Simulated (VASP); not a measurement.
The system is In3Sb2As.

```xyz
6
Lattice="3.2613 -4.1095 0.0000 3.2613 4.1095 0.0000 0.0000 0.0000 6.6449" Properties=species:S:1:pos:R:3 pbc="T T T"
In    3.2613    2.5316    3.3135
In    3.2613   -2.5316    3.3135
In    0.0000    0.0000    4.9898
Sb    1.6306    2.0547    1.2722
Sb    1.6306   -2.0547    1.2722
As    3.2613    0.0000    5.3931
```

The cell was generated, and may not be a known phase.

* Program: VASP 6.6.1
* Task: relaxation of cell and atoms
* Functional: PBE
* Potentials or basis: VASP PAW PBE potentials, release 64 (In_d, Sb, As)
* Cutoff: 600 eV
* k mesh: 3 × 3 × 3
* Occupations: gaussian, width 0.2 eV
* Spin: no spin polarisation

At the start: pressure 11.9 GPa; volume 29.69 Å³/atom.

**Question.** Where does the relaxation end?

**Answer.** Over 26 steps the energy falls by 982.1 meV/atom and the volume is 28.16 Å³/atom (-5.1 %); space group Cmm2 (No. 35, to 0.1 Å) before and after.

Step by step:
| step | energy change (eV) | largest force (eV/Å) | pressure (GPa) | volume (Å³) |
| --- | --- | --- | --- | --- |
| 1 | 0.0000 | 9.5020 | 11.86 | 178.11 |
| 2 | -3.1027 | 0.5943 | -4.73 | 239.50 |
| 3 | -3.4044 | 1.0431 | -3.01 | 215.62 |
| 4 | -4.1491 | 0.8396 | -2.66 | 199.90 |
| 5 | -4.6068 | 0.7188 | -0.83 | 183.87 |
| 6 | -3.5028 | 1.3643 | 11.12 | 153.00 |
| 7 | -4.6528 | 0.8083 | 0.03 | 179.45 |
| 8 | -4.6580 | 0.8693 | 0.73 | 176.54 |
| 9 | -5.1594 | 0.8797 | -0.53 | 171.67 |
| 10 | -4.9978 | 1.1923 | 5.68 | 153.67 |
| 11 | -5.5515 | 0.5031 | -0.32 | 164.78 |
| 12 | -5.5620 | 0.4682 | 0.13 | 163.29 |
| 13 | -5.5621 | 0.4748 | 0.03 | 163.59 |
| 14 | -5.6215 | 0.3877 | 0.14 | 163.26 |
| 15 | -5.6650 | 0.4280 | 0.67 | 162.53 |
| 16 | -5.7098 | 0.4097 | -0.15 | 165.62 |
| 17 | -5.7302 | 0.4114 | -0.96 | 169.29 |
| 18 | -5.7866 | 0.4271 | -0.33 | 167.28 |
| 19 | -5.8329 | 0.4071 | 1.09 | 163.69 |
| 20 | -5.8617 | 0.1955 | 0.67 | 166.08 |
| 21 | -5.8617 | 0.1905 | 0.66 | 166.14 |
| 22 | -5.8783 | 0.1749 | -0.13 | 169.00 |
| 23 | -5.8799 | 0.1825 | -0.43 | 170.19 |
| 24 | -5.8887 | 0.1105 | -0.21 | 169.59 |
| 25 | -5.8914 | 0.0877 | -0.01 | 169.06 |
| 26 | -5.8926 | 0.0409 | 0.04 | 168.96 |

Final structure:
```xyz
6
Lattice="3.0999 -3.1861 0.0000 3.0999 3.1861 0.0000 0.0000 0.0000 8.5534" Properties=species:S:1:pos:R:3 pbc="T T T"
In    3.0999    1.7237    4.3287
In    3.0999   -1.7237    4.3287
In    3.0999   -3.1861    7.2023
Sb    4.6498   -1.5930    1.4590
Sb    1.5499   -1.5930    1.4590
As    3.0999    0.0000    6.3928
```

Caveat: the k points lie up to 0.47 Å⁻¹ apart in the final cell; a cell axis changed by over 15 % at a fixed basis, so the end point is rough; the relaxation stopped at a loose force limit of 0.08 eV/Å, so its end isn't a converged minimum.

The PBE cell relaxation behind this (6 atoms in its input) needed 15 min of wall time on one MPI rank of Intel Xeon Platinum 8488C (Sapphire Rapids). Command: `mpirun -np 1 vasp_std > vasp.out`. The host was shared, so the time is rough.
